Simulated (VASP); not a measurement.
Wanted: the native input for a VASP 6.6.1 run.

```yaml
Task: single point
Functional: PBE
Potentials_or_basis: VASP PAW PBE potentials, release 64 (Ba_sv, Ti_sv, O_h)
Cutoff: 1340 eV
k_mesh: 6 × 6 × 6
Occupations: gaussian, width 0.05 eV
Spin: no spin polarisation
Hubbard_terms: Ti d U = 4.0 eV
Dipole_correction: no
Further_INCAR_settings: ALGO = Normal; EDIFF = 1e-06; NBANDS = 28
```

The structure of BaTiO3 lies in POSCAR:

```
BaTiO3
1.0
    4.0082194557      0.0000000000      0.0000000000
    0.0000000000      2.8732814668      2.8859183815
    0.0000000000     -2.8732814668      2.8859183815
Ba Ti O
1 1 3
Direct
    0.0000000000     -0.0438993364     -0.0438993364
    0.5000000000      0.5197092867      0.5197092867
    0.0000000000      0.4916268346      0.4916268346
    0.5000000000      0.4938075389      0.9829991543
    0.5000000000      0.9829991543      0.4938075389
```

This cell differs from its parent crystal: all Ba atoms moved -0.300 Å, as atom 1 along Cartesian [0 0 1].

One way to write it, as run:

INCAR

```
PREC = Accurate ; ENCUT = 1340
EDIFF = 1E-6 ; ISMEAR = 0
SIGMA = 0.05 ; LREAL = F
LASPH = T ; NELM = 200
ALGO = Normal ; ISIF = 2
LWAVE = F ; LCHARG = F
LMAXMIX = 4 ; LDAU = T
LDAUTYPE = 2 ; LDAUL = -1 2 -1
LDAUU = 0 4 0 ; LDAUJ = 0 0 0
LDAUPRINT = 1 ; GGA = PE
NBANDS = 28 ; GGA_COMPAT = F
```

KPOINTS

```
regular mesh
0
Gamma
  6 6 6
```

Potentials or basis: VASP PAW PBE potentials, release 64 (Ba_sv, Ti_sv, O_h).

Launch:

```bash
$ cat potpaw_PBE.64/Ba_sv/POTCAR potpaw_PBE.64/Ti_sv/POTCAR potpaw_PBE.64/O_h/POTCAR > POTCAR
$ mpirun -np 1 vasp_std > vasp.out
```

It gave:

The pressure is 5.1 GPa. The largest force is 1.822 eV/Å. The band gap on the k mesh is 2.49 eV (least direct gap 2.91 eV).

Caveat: the cell differs from its parent crystal (all Ba atoms moved -0.300 Å, as atom 1 along Cartesian [0 0 1]); the cell stands under pressure; spin-orbit coupling is left out, which moves the levels of the heavy elements; forces of over 1 eV/Å act on the atoms, so gaps and moduli don't describe the material at rest.

It took 2.9 min on 1 thread of Intel(R) Xeon(R) 6975P-C (Granite Rapids), on a shared host, peak memory 0.61 GiB.
